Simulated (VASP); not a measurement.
Input of a VASP 6.6.1 run:

INCAR

```
SYSTEM = B24HN24
ALGO = Normal
EDIFF = 1E-6
ENCUT = 520
GGA = PE
GGA_COMPAT = .FALSE.
ISIF = 2
ISMEAR = 0
ISPIN = 2
KPAR = 2
LASPH = .TRUE.
LCHARG = .FALSE.
LORBIT = 11
LREAL = Auto
LWAVE = .FALSE.
MAGMOM = 0 0 0 0 0 0 0 0 0 0 0 0 0.01 0 0 0 0.01 0 0 0 0.01 0 0 0 0 0 0 0 0 0 0 0.02 0 0.03 0.02 0 0 0.01 0 0 0 0.01 0 0.04 0.04 0.01 0.04 0 0.42
NBANDS = 130
NCORE = 2
NELM = 200
PREC = Accurate
SIGMA = 0.05
```

File KPOINTS:

```
k-points
0
G
  2 2 2
  0 0 0
```

POSCAR

```
B24HN24
1.0
   -3.8309090000      2.2117770000     -4.2268550000
    3.8309090000     -2.2117770000     -4.2268550000
   -3.8309090000     -6.6353300000      4.2268550000
B N H
24 24 1
Direct
    0.6654788631      0.3323843039     -0.0017057610
    0.1659931097      0.8331415677     -0.0009639132
    0.8327500177      0.0002305373      0.8324689550
    0.3330010127      0.5004761294      0.8329936074
   -0.0000796787      0.6668168063      0.6671637117
    0.4996919374      0.1668210618      0.6664310587
    0.1659814005      0.3341040454      0.4997543463
    0.6659321266      0.8327415766      0.4988217899
    0.3314644833      0.0006462138      0.3327205995
    0.8312405460      0.5010450003      0.3327322780
    0.4998233995      0.6666878193      0.1666392905
   -0.0010577231      0.1670856083      0.1656978403
    0.5820058777      0.9176526972     -0.0023692452
    0.0827782219      0.4168573347     -0.0006407129
    0.7491995159      0.5837524953      0.8328101008
    0.2491019604      0.0836596942      0.8326179492
    0.9171061909      0.2527283297      0.6678108113
    0.4161380633      0.7501930728      0.6660648161
    0.0852570017      0.9186578183      0.5006769928
    0.5822852587      0.4158360583      0.5003680358
    0.2497849214      0.5824158086      0.3327264536
    0.7497680393      0.0863185179      0.3327224391
    0.4146500224      0.2482259051      0.1650732261
    0.9172598052      0.7507187393      0.1647527231
    0.8532468296      0.5207883083     -0.0008010100
    0.3524113668      0.0197986110     -0.0014350035
    0.0202131811      0.1877623047      0.8329590254
    0.5199752617      0.6875163172      0.8324823358
    0.1867698364      0.8542908359      0.6662360852
    0.6865625422      0.3539376540      0.6668717396
    0.3532371070      0.5205066735      0.4996323943
    0.8554290132      0.0251163550      0.5015218932
    0.5194061207      0.1872549288      0.3327238843
    0.0228783739      0.6873497783      0.3327185409
    0.6866319983      0.8563341185      0.1639265438
    0.1863273675      0.3536087492      0.1658097721
    0.7699772626      0.1042586093     -0.0014420119
    0.2693062165      0.6039583867     -0.0010689633
    0.9367017850      0.7710426091      0.8331001879
    0.4363291110      0.2706809552      0.8323599147
    0.1041532833      0.4384230978      0.6668966647
    0.6031157578      0.9377384598      0.6665298764
    0.2703356911      0.1051026756      0.4998609066
    0.7701749460      0.6013001902      0.5026954321
    0.4312119088      0.7712400484      0.3327237580
    0.9370483466      0.2709101184      0.3327246672
    0.6002089842      0.4313575306      0.1627682671
    0.1031912807      0.9379866434      0.1655955395
    0.7384412009      0.7399634348      0.3326622127
```

Potentials or basis: VASP PAW PBE potentials, release 64 (B, N, H).

The run is started by

```console
$ cat potpaw_PBE.64/B/POTCAR potpaw_PBE.64/N/POTCAR potpaw_PBE.64/H/POTCAR > POTCAR
$ mpirun -np 4 vasp_std > vasp.out
```

(1) What does it give for the largest force?

(2) What does it give for the net moment?

(3) Estimate the band gap on the k mesh.

## Answers

(1) 0.020 eV/Å.

(2) 1.00 μB per cell.

(3) 0.83 eV.

Caveat: the k points lie up to 0.55 Å⁻¹ apart.

Cost: the PBE single point behind this (49 atoms in its input) needed 4.1 min of wall time on 4 MPI ranks of AMD EPYC 7R13 (Zen 3). The host was shared with other jobs.
